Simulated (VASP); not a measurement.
# HfSiO4 (C2/m) in VASP: single point with r2SCAN

Aim: the single point of HfSiO4 with r2SCAN.

All numbers are computed with VASP 6.6.1; they aren't measurements. Logs are shortened: lines on timing, memory, paths and dates and some standing lists are left out, and cuts for length are marked.

### Step 1. The cell of the first run

Symmetry: C2/m, No. 12, monoclinic system. The conventional cell has a = 10.376 Å, b = 3.745 Å, c = 7.371 Å, α = 90.00°, β = 111.03°, γ = 90.00°. Hf (site symmetry m) has 6 O at 1.99 to 2.17 Å within 2.6 Å. O (site symmetry m) has 2 Si at 1.90 Å and 1 Hf at 2.12 Å and 2 O at 2.37 Å within 2.5 Å. Within 2.4 Å of O (site symmetry m) lie 1 Si at 1.74 Å and 2 Hf at 2.03 to 2.17 Å and 1 O at 2.38 Å. O (site symmetry m) has 1 Si at 1.75 Å and 2 Hf at 1.99 Å and 2 O at 2.37 Å within 2.4 Å. Within 2.4 Å of O (site symmetry m) lie 2 Si at 1.77 Å and 1 Hf at 2.07 Å and 2 O at 2.28 to 2.38 Å. Within 2.3 Å of Si (site symmetry m) lie 6 O at 1.74 to 1.90 Å.

### Step 2. Single point, r2SCAN

The input, POSCAR:

```
HfSiO4
1.0
    5.1875320897     -1.8726440613      0.0506656141
    5.1875320897      1.8726440613      0.0506656141
   -2.7119058065      0.0000000000      6.8538669903
Hf O Si
2 8 2
Direct
    0.8523383309      0.8523383309      0.8047613804
    0.1476616691      0.1476616691      0.1952386196
    0.3670207251      0.3670207251      0.3052821142
    0.0762741095      0.0762741095      0.8996849085
    0.9237258905      0.9237258905      0.1003150915
    0.7176266032      0.7176266032      0.2311596962
    0.2823733968      0.2823733968      0.7688403038
    0.0809377700      0.0809377700      0.4287244855
    0.9190622300      0.9190622300      0.5712755145
    0.6329792749      0.6329792749      0.6947178858
    0.8987924915      0.8987924915      0.3220938278
    0.1012075085      0.1012075085      0.6779061722
```

The input, INCAR.step1:

```
SYSTEM = HfSiO4
PREC = Accurate ; ENCUT = 520
ISMEAR = 0 ; SIGMA = 0.01
LREAL = .False. ; LASPH = .True.
NELM = 100 ; NBANDS = 50
GGA = PE ; ALGO = Normal
EDIFF = 1E-4 ; LWAVE = .True.
LCHARG = .False.
```

The input, INCAR.step2:

```
SYSTEM = HfSiO4
PREC = Accurate ; ENCUT = 520
EDIFF = 1E-6 ; ISMEAR = 0
SIGMA = 0.01 ; LREAL = .False.
LASPH = .True. ; NELM = 100
ALGO = Normal ; ISIF = 2
LWAVE = .False. ; LCHARG = .False.
METAGGA = R2SCAN ; LMIXTAU = .True.
NBANDS = 50 ; ISTART = 1
```

The input, KPOINTS:

```
regular mesh
0
Gamma
  8 8 4
  0 0 0
```

Potentials or basis: VASP PAW PBE potentials, release 64 (Hf_pv, O, Si).

On the command line:

```console
$ cat potpaw_PBE.64/Hf_pv/POTCAR potpaw_PBE.64/O/POTCAR potpaw_PBE.64/Si/POTCAR > POTCAR
$ cp INCAR.step1 INCAR
$ mpirun -np 1 vasp_std > vasp.out
$ cp INCAR.step2 INCAR
$ mpirun -np 1 vasp_std > vasp.out
```

OUTCAR:

```text
SYSTEM = HfSiO4
   PREC = Accurate
   ENCUT = 520
   EDIFF = 1E-6
   ISMEAR = 0
   LREAL = .False.
   LASPH = .True.
   NELM = 100
   ISIF = 2
   METAGGA = R2SCAN
   ISTART = 1

 ion  position               nearest neighbor table
   1  0.852  0.852  0.805-   7 1.99   7 1.99   5 2.03   9 2.07  10 2.12   4 2.17  12 3.05  12 3.07
                            12 3.07   2 3.37
   2  0.148  0.148  0.195-   6 1.99   6 1.99   4 2.03   8 2.07   3 2.12   5 2.17  11 3.05  11 3.07
                            11 3.07   1 3.37
   3  0.367  0.367  0.305-  11 1.90  11 1.90   2 2.12
   4  0.076  0.076  0.900-  12 1.74   2 2.03   1 2.17
   5  0.924  0.924  0.100-  11 1.74   1 2.03   2 2.17
   6  0.718  0.718  0.231-  11 1.75   2 1.99   2 1.99
   7  0.282  0.282  0.769-  12 1.75   1 1.99   1 1.99
   8  0.081  0.081  0.429-  11 1.77  12 1.77   2 2.07
   9  0.919  0.919  0.571-  12 1.77  11 1.77   1 2.07
  10  0.633  0.633  0.695-  12 1.90  12 1.90   1 2.12
  11  0.899  0.899  0.322-   5 1.74   6 1.75   8 1.77   9 1.77   3 1.90   3 1.90  12 2.71   2 3.05
                             2 3.07   2 3.07
  12  0.101  0.101  0.678-   4 1.74   7 1.75   9 1.77   8 1.77  10 1.90  10 1.90  11 2.71   1 3.05
                             1 3.07   1 3.07

  LATTYP: Found a base centered monoclinic cell.
 ALAT       =    10.3755590088
 B/A-ratio  =     0.3609721770
 C/A-ratio  =     0.7104083401
 COS(beta)  =    -0.3588225518

  Lattice vectors:

 A1 = (   5.1875320897,  -1.8726440613,   0.0506656141)
 A2 = (   5.1875320897,   1.8726440613,   0.0506656141)
 A3 = (  -2.7119058065,   0.0000000000,   6.8538669903)

Analysis of symmetry for initial positions (statically):
=====================================================================
 Subroutine PRICEL returns:
 Original cell was already a primitive cell.

 Routine SETGRP: Setting up the symmetry group for a
 base centered monoclinic supercell.

 Subroutine GETGRP returns: Found  4 space group operations
 (whereof  4 operations were pure point group operations)
 out of a pool of  4 trial point group operations.

The static configuration has the point symmetry C_2h.

Analysis of symmetry for dynamics (positions and initial velocities):
=====================================================================
 Subroutine PRICEL returns:
 Original cell was already a primitive cell.

 Routine SETGRP: Setting up the symmetry group for a
 base centered monoclinic supercell.

[... 136 lines left out ...]
   NUPDOWN=      -1.0000    fix difference up-down
   EMIN   =  10.00;   EMAX   =-10.00  energy-range for DOS
   EFERMI =   0.00;   METHOD = LEGACY
   ISMEAR =     0;   SIGMA  =   0.01  broadening in eV -4-tet -1-fermi 0-gaus
   EFERMI_NEDOS =   21; number of points for ismear=-14 and -15
   IALGO  =     38    algorithm
   IMIX   =      4    mixing-type and parameters
     AMIX     =   0.40;   BMIX     =  1.00
     AMIX_MAG =   1.60;   BMIX_MAG =  1.00
  volume/ion in A,a.u.               =      11.14        75.17
  Fermi-wavevector in a.u.,A,eV,Ry     =   1.356210  2.562866 25.025289  1.839307
  Thomas-Fermi vector in A             =   2.483233
   LORBIT       =      0    0 simple, 1 ext, 2 COOP (PROOUT), +10 PAW based schemes
   METAGGA = R2SCAN    functional components
   LHFCALC =     F    Hartree Fock is set to
   AEXX    =    0.0000 exact exchange contribution
   IVDW    =     0    specifies the selected vdW correction
   LEPSILON=     F    determine dielectric tensor
   LRPA    =     F    only Hartree local field effects (RPA)
 non-spin polarized calculation
 Gauss-broadening in eV      SIGMA  =   0.01
  energy-cutoff  :      520.00
  volume of cell :      133.68
 maximum number of plane-waves:      3622
 NGX is ok and might be reduce to    42
   NGX = 21   NGY = 21   NGZ = 27

 number of electron      75.9999996 magnetization

 Free energy of the ion-electron system (eV)
  ---------------------------------------------------
  ext. energy  EPLUGINS =         0.00000000
  ---------------------------------------------------
  free energy    TOTEN  =      -194.88688759 eV

  energy without entropy =     -194.88688759  energy(sigma->0) =     -194.88688759

 E-fermi :   3.2576     XC(G=0): -11.4144

 val. band max:        3.1859757291   @ k =  -0.2500   0.2500   0.5000
 cond. band min:       7.9732713261   @ k =  -0.2500   0.2500   0.0000
 fundamental gap:      4.7872955970
 Fermi energy:         3.2575783499

 k-point     1 :       0.0000    0.0000    0.0000
  band No.  band energies     occupation
      1     -27.4481      2.00000
      2     -27.3554      2.00000
      3     -27.3345      2.00000
      4     -27.3242      2.00000
      5     -27.2993      2.00000
      6     -27.2032      2.00000
[... 1261 lines left out ...]
     49      12.7287      0.00000
     50      13.3212      0.00000

 [... further k-points ...]

------------------------ aborting loop because EDIFF is reached ----------------------------------------

  FORCE on cell =-STRESS in cart. coord.  units (eV):
  Direction    XX          YY          ZZ          XY          YZ          ZX
  --------------------------------------------------------------------------------------
  -------------------------------------------------------------------------------------
  Total       -1.4283083     -1.2318843     -1.1229678      0.0000000      0.0000000     -0.0709719
  in kB      -17.1188954    -14.7646688    -13.4592574      0.0000000      0.0000000     -0.8506286
  external PRESSURE =     -15.1142738 kB  Pullay stress =       0.0000000 kB

 VOLUME and BASIS-vectors are now :
 -----------------------------------------------------------------------------
  energy-cutoff  :      520.00
  volume of cell :      133.68
      direct lattice vectors                 reciprocal lattice vectors
     5.187532090 -1.872644061  0.050665614     0.096013902 -0.267002155  0.037990328
     5.187532090  1.872644061  0.050665614     0.096013902  0.267002155  0.037990328
    -2.711905806  0.000000000  6.853866990    -0.001419521  0.000000000  0.145341366

 POSITION                                       TOTAL-FORCE (eV/Angst)
 -----------------------------------------------------------------------------------
      6.66063      0.00000      5.60210        -0.014488      0.000000     -0.007352
      1.00253      0.00000      1.35310         0.014488      0.000000      0.007352
      2.97997      0.00000      2.12955        -0.135203      0.000000     -0.053482
     -1.64851      0.00000      6.17405        -0.142354      0.000000      0.151438
      9.31167      0.00000      0.78115         0.142354      0.000000     -0.151438
      6.81854      0.00000      1.65706        -0.156322      0.000000     -0.065280
      0.84462      0.00000      5.29814         0.156322      0.000000      0.065280
     -0.32293      0.00000      2.94662         0.127596      0.000000     -0.120150
      7.98608      0.00000      4.00858        -0.127596      0.000000      0.120150
      4.68319      0.00000      4.82564         0.135203      0.000000      0.053482
      8.45154      0.00000      2.29866        -0.032440      0.000000     -0.020380
     -0.78838      0.00000      4.65653         0.032440      0.000000      0.020380
 -----------------------------------------------------------------------------------
    total drift:                                0.000000      0.000000     -0.000000

  FREE ENERGIE OF THE ION-ELECTRON SYSTEM (eV)
  ---------------------------------------------------
  free  energy   TOTEN  =      -194.8868875903 eV

  energy  without entropy=     -194.8868875903  energy(sigma->0) =     -194.88688759
```

OUTCAR.step1:

```text
SYSTEM = HfSiO4
   PREC = Accurate
   ENCUT = 520
   ISMEAR = 0
   LREAL = .False.
   LASPH = .True.
[... 1540 lines left out ...]
      4.68319      0.00000      4.82564         0.083289      0.000000      0.040824
      8.45154      0.00000      2.29866        -0.001962      0.000000     -0.018035
     -0.78838      0.00000      4.65653         0.001962      0.000000      0.018035
 -----------------------------------------------------------------------------------
    total drift:                                0.000000      0.000000     -0.000000

  FREE ENERGIE OF THE ION-ELECTRON SYSTEM (eV)
  ---------------------------------------------------
  free  energy   TOTEN  =      -106.2647216532 eV

  energy  without entropy=     -106.2647216532  energy(sigma->0) =     -106.26472165
```

Wall time 1.8 h (1 thread of Oxide Virtual Turin-like, shared host); peak memory 0.58 GiB.

Results:

```yaml
Free_energy: -194.8869 eV
Pressure: -1.5 GPa
Largest_force: 0.208 eV/Å
Band_gap_on_the_k_mesh: 4.79 eV (least direct gap 4.80 eV)
```

Forces on the atoms (eV/Å):
```
Hf  -0.014  0.000 -0.007
Hf   0.014  0.000  0.007
O   -0.135  0.000 -0.053
O   -0.142  0.000  0.151
O    0.142  0.000 -0.151
O   -0.156  0.000 -0.065
O    0.156  0.000  0.065
O    0.128  0.000 -0.120
O   -0.128  0.000  0.120
O    0.135  0.000  0.053
Si  -0.032  0.000 -0.020
Si   0.032  0.000  0.020
```

Levels at points of the mesh, in eV from the valence-band top:
| k point | band 36 | band 37 | band 38 | band 39 | band 40 | band 41 |
| --- | --- | --- | --- | --- | --- | --- |
| (0.00, 0.00, 0.00) | -1.02 | -0.76 | -0.52 | 5.24 | 5.47 | 5.63 |
| (0.50, 0.00, 0.00) | -1.11 | -0.21 | -0.13 | 4.83 | 5.13 | 5.91 |
| (0.50, 0.50, 0.00) | -0.97 | -0.87 | -0.31 | 5.28 | 5.64 | 6.03 |
| (0.00, 0.00, 0.50) | -1.14 | -0.62 | -0.62 | 5.51 | 5.51 | 5.59 |
| (0.50, 0.00, 0.50) | -0.94 | -0.32 | -0.02 | 4.88 | 5.08 | 5.70 |
| (0.50, 0.50, 0.50) | -1.08 | -0.66 | -0.56 | 5.40 | 5.55 | 5.57 |

Caveat: the PAW data sets were made with another functional, which shifts forces and pressure a little; spin-orbit coupling is left out, which moves the levels of the heavy elements.
